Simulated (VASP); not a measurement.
# BaTiO3 (P4mm) in VASP: further runs

Aim: see how the results for BaTiO3 move with the level of theory and the settings. Levels: BLYP, PBE. Tasks: single point.

Program: VASP 6.6.1. These are calculated values, not measurements. Logs are shortened: lines on timing, memory, paths and dates and some standing lists are left out, and cuts for length are marked.

## (1) The cell of the first run

It takes space group P4mm (No. 99, tetragonal). The conventional cell has a = 3.975 Å, b = 3.975 Å, c = 4.534 Å, α = 90.00°, β = 90.00°, γ = 90.00°. Ba (site symmetry 4mm) has 12 O at 2.80 to 3.24 Å and 8 Ti at 3.60 to 3.63 Å within 3.7 Å. Ti (site symmetry 4mm) has 5 O at 1.79 to 2.01 Å within 2.4 Å. Within 2.9 Å of O (site symmetry 2mm) lie 2 Ti at 2.01 Å and 2 Ba at 2.80 Å and 6 O at 2.81 to 2.90 Å. Within 2.4 Å of O (site symmetry 4mm) lie 1 Ti at 1.79 Å.

## (2) Single point, BLYP

Contents of INCAR:

```
SYSTEM = BaTiO3
PREC     = Accurate       ! precision mode
ENCUT    = 1340           ! plane-wave cutoff, eV
EDIFF    = 1E-6           ! SCF threshold, eV
ISMEAR   = -1             ! smearing method
SIGMA    = 0.05           ! smearing width, eV
LREAL    = .False.        ! projectors in reciprocal space
LASPH    = .True.         ! aspherical terms in the spheres
NELM     = 120            ! most SCF steps
ALGO     = Normal         ! electronic algorithm
ISIF     = 2              ! what is computed and relaxed
LWAVE    = .False.        ! write WAVECAR
LCHARG   = .False.        ! write CHGCAR
GGA      = B5             ! functional
ALDAX    = 1.0          
AGGAX    = 1.0          
AGGAC    = 1.0          
ALDAC    = 0.0          
NBANDS   = 28             ! bands
GGA_COMPAT= .False.
```

Contents of KPOINTS:

```
Automatic mesh
0
Gamma
  7 7 7
  0 0 0
```

Contents of POSCAR:

```
BaTiO3
1.0
    3.9750615540      0.0000000000      0.0000000000
    0.0000000000      3.9750615540      0.0000000000
    0.0000000000      0.0000000000      4.5344518842
Ba Ti O
1 1 3
Direct
    0.0000000000      0.0000000000     -0.0365207041
    0.5000000000      0.5000000000      0.4584544652
    0.0000000000      0.5000000000      0.5284296200
    0.5000000000      0.0000000000      0.5284296200
    0.5000000000      0.5000000000      0.0642069988
```

Potentials or basis: VASP PAW PBE potentials, release 64 (Ba_sv, Ti_sv, O_h).

Run with:

```console
cat potpaw_PBE.64/Ba_sv/POTCAR potpaw_PBE.64/Ti_sv/POTCAR potpaw_PBE.64/O_h/POTCAR > POTCAR
mpirun -np 1 vasp_std > vasp.out
```

OUTCAR:

```text
SYSTEM = BaTiO3
   PREC = Accurate
   ENCUT = 1340
   EDIFF = 1E-6
   ISMEAR = -1
   LREAL = .False.
   LASPH = .True.
   NELM = 120
   ISIF = 2
   GGA = B5

 ion  position               nearest neighbor table
   1  0.000  0.000  0.963-   3 2.80   4 2.80   3 2.80   4 2.80   5 2.85   5 2.85   5 2.85   5 2.85
                             2 3.60   2 3.60   2 3.60   2 3.60   2 3.63   2 3.63   2 3.63   2 3.63
   2  0.500  0.500  0.458-   5 1.79   4 2.01   3 2.01   4 2.01   3 2.01   1 3.60   1 3.60   1 3.60
                             1 3.60   1 3.63   1 3.63   1 3.63   1 3.63
   3  0.000  0.500  0.528-   2 2.01   2 2.01   1 2.80   1 2.80
   4  0.500  0.000  0.528-   2 2.01   2 2.01   1 2.80   1 2.80
   5  0.500  0.500  0.064-   2 1.79   1 2.85   1 2.85   1 2.85   1 2.85

  LATTYP: Found a simple tetragonal cell.
 ALAT       =     3.9750615540
 C/A-ratio  =     1.1407249479

  Lattice vectors:

 A1 = (   3.9750615540,   0.0000000000,   0.0000000000)
 A2 = (   0.0000000000,   3.9750615540,   0.0000000000)
 A3 = (   0.0000000000,   0.0000000000,   4.5344518842)

Analysis of symmetry for initial positions (statically):
=====================================================================
 Subroutine PRICEL returns:
 Original cell was already a primitive cell.

 Routine SETGRP: Setting up the symmetry group for a
 simple tetragonal supercell.

 Subroutine GETGRP returns: Found  8 space group operations
 (whereof  8 operations were pure point group operations)
 out of a pool of 16 trial point group operations.

The static configuration has the point symmetry C_4v.

Analysis of symmetry for dynamics (positions and initial velocities):
=====================================================================
 Subroutine PRICEL returns:
 Original cell was already a primitive cell.

 Routine SETGRP: Setting up the symmetry group for a
 simple tetragonal supercell.

 Subroutine GETGRP returns: Found  8 space group operations
 (whereof  8 operations were pure point group operations)
 out of a pool of 16 trial point group operations.

The dynamic configuration has the point symmetry C_4v.

 Subroutine INISYM returns: Found  8 space group operations
 (whereof  8 operations are pure point group operations),
 and found     1 'primitive' translations

----------------------------------------------------------------------------------------

                                     Primitive cell

  volume of cell :      71.6494

  direct lattice vectors                    reciprocal lattice vectors
     3.975061554  0.000000000  0.000000000     0.251568431  0.000000000  0.000000000
     0.000000000  3.975061554  0.000000000     0.000000000  0.251568431  0.000000000
     0.000000000  0.000000000  4.534451884     0.000000000  0.000000000  0.220533821

  length of vectors
     3.975061554  3.975061554  4.534451884     0.251568431  0.251568431  0.220533821

  position of ions in fractional coordinates (direct lattice)
     0.000000000  0.000000000  0.963479296
     0.500000000  0.500000000  0.458454465
     0.000000000  0.500000000  0.528429620
     0.500000000  0.000000000  0.528429620
     0.500000000  0.500000000  0.064206999

  ion indices of the primitive-cell ions
   primitive index   ion index
                 1           1
                 2           2
                 3           3
                 4           4
                 5           5

----------------------------------------------------------------------------------------

 KPOINTS: Automatic mesh

Automatic generation of k-mesh.
 Grid dimensions read from file:
 generate k-points for:    7    7    7

 Generating k-lattice:

  Cartesian coordinates                     Fractional coordinates (reciprocal lattice)
     0.035938347  0.000000000  0.000000000     0.142857143  0.000000000  0.000000000
     0.000000000  0.035938347  0.000000000     0.000000000  0.142857143  0.000000000
     0.000000000  0.000000000  0.031504832     0.000000000  0.000000000  0.142857143

  Length of vectors
     0.035938347  0.035938347  0.031504832

  Shift w.r.t. Gamma in fractional coordinates (k-lattice)
     0.000000000  0.000000000  0.000000000

 Subroutine IBZKPT returns following result:
 ===========================================

 Found     40 irreducible k-points:

 Following reciprocal coordinates:
            Coordinates               Weight
  0.000000  0.000000  0.000000      1.000000
  0.142857  0.000000  0.000000      4.000000
  0.285714  0.000000  0.000000      4.000000
  0.428571  0.000000  0.000000      4.000000
  0.142857  0.142857  0.000000      4.000000
  0.285714  0.142857  0.000000      8.000000
[... 16 lines left out ...]
  0.285714  0.000000  0.285714      8.000000
  0.428571  0.000000  0.285714      8.000000
 [... further k-points ...]
   k-points           NKPTS =     40   k-points in BZ     NKDIM =     40   number of bands    NBANDS=     28
   number of dos      NEDOS =    301   number of ions     NIONS =      5
   total plane-waves  NPLWV = 124416
   dimension x,y,z NGX =    48 NGY =   48 NGZ =   54
   dimension x,y,z NGXF=    96 NGYF=   96 NGZF=  108
   ions per type =               1   1   3
   NGX,Y,Z   is equivalent  to a cutoff of  20.07, 20.07, 19.80 a.u.
   NGXF,Y,Z  is equivalent  to a cutoff of  40.15, 40.15, 39.60 a.u.
 SYSTEM =  BaTiO3
   PREC   = accura    normal or accurate (medium, high low for compatibility)
   ISTART =      0    job   : 0-new  1-cont  2-samecut
   ICHARG =      2    charge: 1-file 2-atom 10-const
   ISPIN  =      1    spin polarized calculation?
   LNONCOLLINEAR =      F non collinear calculations
   LSORBIT =      F    spin-orbit coupling
   LASPH  =      T    aspherical Exc in radial PAW
   ENCUT  = 1340.0 eV  98.49 Ry    9.92 a.u.  11.86 11.86 13.53*2*pi/ulx,y,z
   NELM   =    120;   NELMIN=  2; NELMDL= -5     # of ELM steps
   EDIFF  = 0.1E-05   stopping-criterion for ELM
   LREAL  =      F    real-space projection
   EDIFFG = 0.1E-04   stopping-criterion for IOM
   NSW    =      0    number of steps for IOM
   IBRION =     -1    ionic relax: 0-MD 1-quasi-New 2-CG
   NFREE  =      0    steps in history (QN), initial steepest desc. (CG)
   ISIF   =      2    stress and relaxation
   ISYM   =      2    0-nonsym 1-usesym 2-fastsym
   POTIM  = 0.5000    time-step for ionic-motion
   TEBEG  =    0.0;   TEEND  =   0.0 temperature during run
   PSTRESS=    0.0 pullay stress
   NELECT =      40.0000    total number of electrons
   NUPDOWN=      -1.0000    fix difference up-down
   EMIN   =  10.00;   EMAX   =-10.00  energy-range for DOS
   EFERMI =   0.00;   METHOD = LEGACY
   ISMEAR =    -1;   SIGMA  =   0.05  broadening in eV -4-tet -1-fermi 0-gaus
   EFERMI_NEDOS =   21; number of points for ismear=-14 and -15
   IALGO  =     38    algorithm
   IMIX   =      4    mixing-type and parameters
     AMIX     =   0.40;   BMIX     =  1.00
     AMIX_MAG =   1.60;   BMIX_MAG =  1.00
  volume/ion in A,a.u.               =      14.33        96.70
  Fermi-wavevector in a.u.,A,eV,Ry     =   1.348002  2.547355 24.723288  1.817110
  Thomas-Fermi vector in A             =   2.475707
   LORBIT       =      0    0 simple, 1 ext, 2 COOP (PROOUT), +10 PAW based schemes
   GGA     = B5    functional components
   LHFCALC =     F    Hartree Fock is set to
   AEXX    =    0.0000 exact exchange contribution
   IVDW    =     0    specifies the selected vdW correction
   LEPSILON=     F    determine dielectric tensor
   LRPA    =     F    only Hartree local field effects (RPA)
 non-spin polarized calculation
  energy-cutoff  :     1340.00
  volume of cell :       71.65
 maximum number of plane-waves:      8010
 NGX is ok and might be reduce to    48

 number of electron      40.0000002 magnetization

 Free energy of the ion-electron system (eV)
  ---------------------------------------------------
  ext. energy  EPLUGINS =         0.00000000
  ---------------------------------------------------
  free energy    TOTEN  =       -38.29023614 eV

  energy without entropy =      -38.29023614  energy(sigma->0) =      -38.29023614

 E-fermi :   4.9795     XC(G=0): -10.1346

 val. band max:        3.9831622876   @ k =   0.4286   0.4286   0.4286
 cond. band min:       5.8769087721   @ k =   0.0000   0.0000   0.0000
 fundamental gap:      1.8937464846
 Fermi energy:         4.9794812959

 k-point     1 :       0.0000    0.0000    0.0000
  band No.  band energies     occupation
      1     -52.5256      2.00000
      2     -29.0669      2.00000
      3     -28.8456      2.00000
      4     -28.8456      2.00000
      5     -21.5259      2.00000
      6     -12.8750      2.00000
[... 20 lines left out ...]
     27       9.4495      0.00000
     28      10.0197      0.00000

 k-point     2 :       0.1429    0.0000    0.0000
  band No.  band energies     occupation
      1     -52.5254      2.00000
      2     -29.0665      2.00000
      3     -28.8551      2.00000
      4     -28.8453      2.00000
      5     -21.5088      2.00000
      6     -12.8733      2.00000
[... 20 lines left out ...]
     27       9.7083      0.00000
     28      10.4700      0.00000

 k-point     3 :       0.2857    0.0000    0.0000
  band No.  band energies     occupation
      1     -52.5250      2.00000
      2     -29.0655      2.00000
      3     -28.8763      2.00000
      4     -28.8445      2.00000
      5     -21.4698      2.00000
      6     -12.9225      2.00000
[... 20 lines left out ...]
     27      10.3407      0.00000
     28      11.4229      0.00000

 k-point     4 :       0.4286    0.0000    0.0000
  band No.  band energies     occupation
      1     -52.5246      2.00000
      2     -29.0646      2.00000
      3     -28.8932      2.00000
      4     -28.8439      2.00000
      5     -21.4379      2.00000
      6     -12.9949      2.00000
[... 578 lines left out ...]
     27      10.3155      0.00000
     28      11.3318      0.00000

 k-point    23 :       0.2857    0.0000    0.2857
  band No.  band energies     occupation
      1     -52.5249      2.00000
      2     -29.0715      2.00000
      3     -28.8759      2.00000
      4     -28.8443      2.00000
      5     -21.4563      2.00000
      6     -12.7986      2.00000
[... 20 lines left out ...]
     27      10.9092      0.00000
     28      11.4279      0.00000

 k-point    24 :       0.4286    0.0000    0.2857
  band No.  band energies     occupation
      1     -52.5245      2.00000
      2     -29.0705      2.00000
      3     -28.8927      2.00000
      4     -28.8437      2.00000
      5     -21.4278      2.00000
      6     -12.8223      2.00000
[... 20 lines left out ...]
     27      11.1012      0.00000
     28      11.9374      0.00000

 [... further k-points ...]

------------------------ aborting loop because EDIFF is reached ----------------------------------------

  FORCE on cell =-STRESS in cart. coord.  units (eV):
  Direction    XX          YY          ZZ          XY          YZ          ZX
  --------------------------------------------------------------------------------------
  -------------------------------------------------------------------------------------
  Total        0.6055666      0.6055666      0.7167500      0.0000000      0.0000000      0.0000000
  in kB       13.5412889     13.5412889     16.0275005      0.0000000      0.0000000      0.0000000
  external PRESSURE =      14.3700261 kB  Pullay stress =       0.0000000 kB

 VOLUME and BASIS-vectors are now :
 -----------------------------------------------------------------------------
  energy-cutoff  :     1340.00
  volume of cell :       71.65
      direct lattice vectors                 reciprocal lattice vectors
     3.975061554  0.000000000  0.000000000     0.251568431  0.000000000  0.000000000
     0.000000000  3.975061554  0.000000000     0.000000000  0.251568431  0.000000000
     0.000000000  0.000000000  4.534451884     0.000000000  0.000000000  0.220533821

 POSITION                                       TOTAL-FORCE (eV/Angst)
 -----------------------------------------------------------------------------------
      0.00000      0.00000      4.36885         0.000000     -0.000000      0.079969
      1.98753      1.98753      2.07884        -0.000000      0.000000      0.134910
      0.00000      1.98753      2.39614         0.000000     -0.000000     -0.034846
      1.98753      0.00000      2.39614        -0.000000     -0.000000     -0.034846
      1.98753      1.98753      0.29114        -0.000000     -0.000000     -0.145186
 -----------------------------------------------------------------------------------
    total drift:                                0.000000      0.000000      0.000423

  FREE ENERGIE OF THE ION-ELECTRON SYSTEM (eV)
  ---------------------------------------------------
  free  energy   TOTEN  =       -38.2902361364 eV

  energy  without entropy=      -38.2902361356  energy(sigma->0) =      -38.29023614
```

It took 5 min on 1 thread of Intel Xeon Platinum 8488C (Sapphire Rapids), shared host; peak memory 0.59 GiB.

What came out:

```
Free energy            : -38.2902 eV
Pressure               : 1.4 GPa
Largest force          : 0.145 eV/Å
Band gap on the k mesh : 1.89 eV (least direct gap 2.50 eV)
```

Forces on the atoms (eV/Å):
```
Ba   0.000  0.000  0.080
Ti   0.000  0.000  0.135
O    0.000  0.000 -0.035
O    0.000  0.000 -0.035
O    0.000  0.000 -0.145
```

Stress tensor (GPa, compression positive):
```
1.35 0.00 0.00
0.00 1.35 0.00
0.00 0.00 1.60
```

Levels at points of the mesh, in eV from the valence-band top:
```
           k point  band 17  band 18  band 19  band 20  band 21  band 22  band 23  band 24
(0.00, 0.00, 0.00)    -1.59    -1.48    -0.60    -0.60     1.89     2.96     2.96     3.92
```

Caveat: the PAW data sets were made with another functional, which shifts forces and pressure a little; spin-orbit coupling is left out, which moves the levels of the heavy elements. BLYP gaps usually lie below the measured ones, often by a third to a half.

## (3) Single point, PBE

This run uses another cell than the first one, of 13.29 Å³/atom.

Contents of INCAR:

```
PREC     = Accurate       # precision mode
ENCUT    = 1340           # plane-wave cutoff, eV
EDIFF    = 1E-6           # SCF threshold, eV
ISMEAR   = -1             # smearing method
SIGMA    = 0.05           # smearing width, eV
LREAL    = False          # projectors in reciprocal space
LASPH    = True           # aspherical terms in the spheres
NELM     = 120            # most SCF steps
ALGO     = Normal         # electronic algorithm
ISIF     = 2              # what is computed and relaxed
LWAVE    = False          # write WAVECAR
LCHARG   = False          # write CHGCAR
GGA      = PE             # functional
NBANDS   = 28             # bands
GGA_COMPAT= False
```

Contents of KPOINTS:

```
regular mesh
0
Gamma
  7 7 7
```

Contents of POSCAR:

```
BaTiO3
1.0
    3.9869499129      0.0000000000      0.0000000000
    0.0000000000      3.9869499129      0.0000000000
    0.0000000000      0.0000000000      4.1808137757
Ba Ti O
1 1 3
Direct
    0.0000000000      0.0000000000     -0.0092871523
    0.5000000000      0.5000000000      0.4736850558
    0.0000000000      0.5000000000      0.5198000772
    0.5000000000      0.0000000000      0.5198000772
    0.5000000000      0.5000000000      0.0390019421
```

Potentials or basis: VASP PAW PBE potentials, release 64 (Ba_sv, Ti_sv, O_h).

Run with:

```console
cat potpaw_PBE.64/Ba_sv/POTCAR potpaw_PBE.64/Ti_sv/POTCAR potpaw_PBE.64/O_h/POTCAR > POTCAR
mpirun -np 1 vasp_std > vasp.out
```

It took 2.7 min on 1 thread of Intel Xeon 6975P-C (Granite Rapids), shared host; peak memory 0.55 GiB.

The run converged. Its results:

```
Free energy            : -40.0683 eV
Pressure               : 1.6 GPa
Largest force          : 0.052 eV/Å
Band gap on the k mesh : 1.90 eV (least direct gap 2.34 eV)
```

Forces in eV/Å, atoms in the order of the input:
```
Ba   0.000  0.000  0.052
Ti   0.000  0.000  0.005
O    0.000  0.000 -0.018
O    0.000  0.000 -0.018
O    0.000  0.000 -0.021
```

Levels at points of the mesh, in eV from the valence-band top:
```csv
k point,band 16,band 17,band 18,band 19,band 20,band 21,band 22,band 23,band 24,band 25
"(0.00, 0.00, 0.00)",-1.58,-1.20,-0.76,-0.44,-0.44,1.90,2.50,2.50,4.12,4.31
```

Caveat: spin-orbit coupling is left out, which moves the levels of the heavy elements.
